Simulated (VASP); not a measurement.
Runs of VASP 6.6.1 on CuO. The structure is hexagonal, space group P-6m2 (No. 187). Conventional cell: a = 2.836 Å, b = 2.836 Å, c = 2.768 Å, α = 90.00°, β = 90.00°, γ = 120.00°. Cu (site symmetry -6m2) has 6 O at 2.14 Å and 8 Cu at 2.77 to 2.84 Å within 2.9 Å. O (site symmetry -6m2) has 6 Cu at 2.14 Å and 8 O at 2.77 to 2.84 Å within 2.9 Å. 

| spin | fixed moment (μB) | pressure (GPa) | moment (μB) |
| --- | --- | --- | --- |
| collinear, ferromagnetic start | 1.0 | (a) | 1.00 |
| collinear | 0.5 | -10.8 | 0.50 |
| collinear, zero start | 0.0 | -10.9 | 0.00 |
| collinear, ferromagnetic start | - | -9.3 | 1.00 |

Alike in all rows: task single point; level PBEsol+U; potentials or basis VASP PAW PBE potentials, release 64 (Cu, O); Cu d U = 3.0 eV; cell as given; k mesh 8 × 8 × 7; cutoff (eV) 600; smearing gaussian 0.05 eV.

Task: Fill in the values left out.

Result: (a) -9.2.

Caveats: the PAW data sets were made with another functional, which shifts forces and pressure a little; a cell with one magnetic atom can't hold antiferromagnetic order, which such compounds often take (at least some runs); the total moment is fixed, so each spin has its own Fermi level and the state may be an excited one (at least some runs); the stress differs along the axes, from -19 to -7 GPa (at least some runs); the stress differs along the axes, from -16 to -6 GPa (at least some runs); the total moment is fixed, so each spin has its own Fermi level (at least some runs); the stress differs along the axes, from -17 to -6 GPa (at least some runs).

Cost: 4 timed runs behind this (PBEsol+U single point; inputs of 2 atoms) needed 14 to 26 s of wall time each, on one MPI rank of Intel Xeon (Emerald Rapids) or Intel Xeon 8481C. Launch command: `mpirun -np 1 vasp_std > vasp.out`. The hosts were shared, so the times are rough.
